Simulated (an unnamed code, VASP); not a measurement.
# CO2 in VASP and in the unnamed code

Contents of INCAR:

```
SYSTEM = CO2
PREC = Accurate
ENCUT = 600
EDIFF = 1E-7
ISMEAR = 0
SIGMA = 0.02
LREAL = .FALSE.
LASPH = .TRUE.
NELM = 80
ALGO = Normal
ISIF = 3
LWAVE = .FALSE.
LCHARG = .FALSE.
GGA = CA
IBRION = 2
NSW = 70
EDIFFG = -0.005
```

Contents of KPOINTS:

```
regular mesh
0
G
  4 4 4
  0 0 0
```

POSCAR

```
CO2
1.0
    5.7132173136      0.0000000000      0.0000000000
    0.0000000000      5.7132173136      0.0000000000
    0.0000000000      0.0000000000      5.7132173136
C O
4 8
Direct
    0.0000000000      0.0000000000      0.0000000000
    0.5000000000      0.0000000000      0.5000000000
    0.5000000000      0.5000000000      0.0000000000
    0.0000000000      0.5000000000      0.5000000000
    0.1181218480      0.1181218480      0.1181218480
    0.3818781520      0.8818781520      0.6181218480
    0.6181218480      0.3818781520      0.8818781520
    0.8818781520      0.6181218480      0.3818781520
    0.8818781520      0.8818781520      0.8818781520
    0.6181218480      0.1181218480      0.3818781520
    0.3818781520      0.6181218480      0.1181218480
    0.1181218480      0.3818781520      0.6181218480
```

Input for the unnamed code:

```yaml
crystal:
  lattice:
    - [5.7132173136, 0.0, 0.0]
    - [0.0, 5.7132173136, 0.0]
    - [0.0, 0.0, 5.7132173136]
  atoms:
    - { symbol: C, position: [0.0, 0.0, 0.0] }
    - { symbol: C, position: [0.5, 0.0, 0.5] }
    - { symbol: C, position: [0.5, 0.5, 0.0] }
    - { symbol: C, position: [0.0, 0.5, 0.5] }
    - { symbol: O, position: [0.118121848, 0.118121848, 0.118121848] }
    - { symbol: O, position: [0.381878152, 0.881878152, 0.618121848] }
    - { symbol: O, position: [0.618121848, 0.381878152, 0.881878152] }
    - { symbol: O, position: [0.881878152, 0.618121848, 0.381878152] }
    - { symbol: O, position: [0.881878152, 0.881878152, 0.881878152] }
    - { symbol: O, position: [0.618121848, 0.118121848, 0.381878152] }
    - { symbol: O, position: [0.381878152, 0.618121848, 0.118121848] }
    - { symbol: O, position: [0.118121848, 0.381878152, 0.618121848] }
basis:
  ecutwfc: 420
kpoints:
  mp_grid: { grid: [4, 4, 4] }
hamiltonian:
  xc: lda
scf:
  occupations: { method: gaussian, width: 0.02 }
output:
  forces: true
  stress: true
  eigenvalues: true
relax:
  adjacent_minimum: "off"
  f_tol: 0.005
  max_steps: 50
  cell: { stress_tol: 0.05 }
```

Alike in both runs: task relaxation of cell and atoms; functional LDA; k mesh 4 × 4 × 4; occupations gaussian, width 0.02 eV; no spin polarisation.

```csv
,VASP,unnamed code
version,VASP 6.6.1,unnamed code
potentials or method,"VASP PAW LDA potentials, release 64 (C, O), cutoff 600 eV","scalar-relativistic, plane waves, PAW"
valence electrons in the cell,64,64
```

VASP gave:

```
gap on the k mesh at the Fermi level, each at its own relaxed structure (eV)  : 6.76
relaxed volume (Å³/atom)                                                      : 11.96
relaxed length of the cell vector where the two differ most in proportion (Å) : 5.236
```

Problem. What did the unnamed code give for the same quantities?

Solution. gap on the k mesh at the Fermi level, each at its own relaxed structure (eV): 6.81; relaxed volume (Å³/atom): 12.29; relaxed length of the cell vector where the two differ most in proportion (Å): 5.283.

LDA's correlation is that of Perdew and Zunger in VASP and of Perdew and Wang (1992) in the unnamed code.

Noted on VASP's run: the standard files for N, O and F lose accuracy on very short bonds; the volume moved by over 15 %.

Run times:

- unnamed code: 19 s of wall time on 4 threads of an Arm Neoverse V1, started by `dft run input.yaml --threads 4 --pin off --max-ram 10240MiB --backend cpu --events-out ev --progress --plain --runs-dir out`.

Each time is that of a single run on a shared host, so it is rough. The unnamed code's time covers its whole relaxation, of 13 steps. The unnamed code was a development build. These times show the scale of the cost.
